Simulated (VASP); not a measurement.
The system is PrScO.

```
CELL_PARAMETERS angstrom
0.00000 2.35608 7.04606
1.65920 0.00000 7.04606
1.65920 2.35608 0.00000
ATOMIC_POSITIONS crystal
Pr 0.33215 0.33215 0.66785
Sc 0.66430 0.66430 0.33570
O 0.00355 0.00355 0.99645
```

The cell was generated, and may not be a known phase.

| Item | Value |
| --- | --- |
| Program | VASP 6.6.1 |
| Task | relaxation of cell and atoms |
| Functional | PBE |
| Potentials or basis | VASP PAW PBE potentials, release 64 (Pr_3, Sc_sv, O), 4f in core |
| Cutoff | 600 eV |
| k mesh | 7 × 7 × 7 |
| Occupations | gaussian, width 0.2 eV |
| Spin | no spin polarisation |

At the start: pressure 13.3 GPa; volume 18.36 Å³/atom.

How do energy, volume and symmetry change on relaxing?

Over 16 steps the energy falls by 1833.8 meV/atom and the volume is 20.88 Å³/atom (+13.7 %); space group Fmm2 (No. 42, to 0.1 Å) before and after.

The path:
```csv
step,energy change (eV),largest force (eV/Å),pressure (GPa),volume (Å³)
1,0.0000,5.1883,13.28,55.09
2,-4.1867,3.0374,-7.67,66.42
3,-4.3926,2.2405,-9.20,68.71
4,-5.0164,1.2590,4.63,58.24
5,-5.0612,1.0894,0.53,60.11
6,-5.2902,0.9849,1.61,59.61
7,-5.3828,0.5552,7.01,58.29
8,-5.4204,0.4852,4.22,58.86
9,-5.4219,0.4705,4.79,58.73
10,-5.4532,0.5162,-2.90,64.90
11,-5.4871,0.3243,-0.06,62.16
12,-5.4871,0.3230,0.02,62.09
13,-5.4982,0.1352,-0.06,62.57
14,-5.4986,0.1495,-0.07,62.68
15,-5.5005,0.0849,-0.16,62.66
16,-5.5015,0.0208,-0.27,62.64
```

Final structure:
```
Pr Sc O
1.0
     0.00000    2.94100    6.35944
     1.67455    0.00000    6.35944
     1.67455    2.94100    0.00000
Pr Sc O
1 1 1
Cartesian
  1.6745 2.9410 4.5358
  1.6745 2.9410 7.8658
  1.6745 2.9410 0.3173
```

Caveat: a cell axis changed by over 15 % at a fixed basis, so the end point is rough; the run has no spin polarisation.

Time and hardware: the PBE cell relaxation behind this (3 atoms in its input) took 22 min of wall time on one MPI rank of Intel Xeon Platinum 8488C (Sapphire Rapids). The command was `mpirun -np 1 vasp_std > vasp.out`. The host was shared with other jobs.
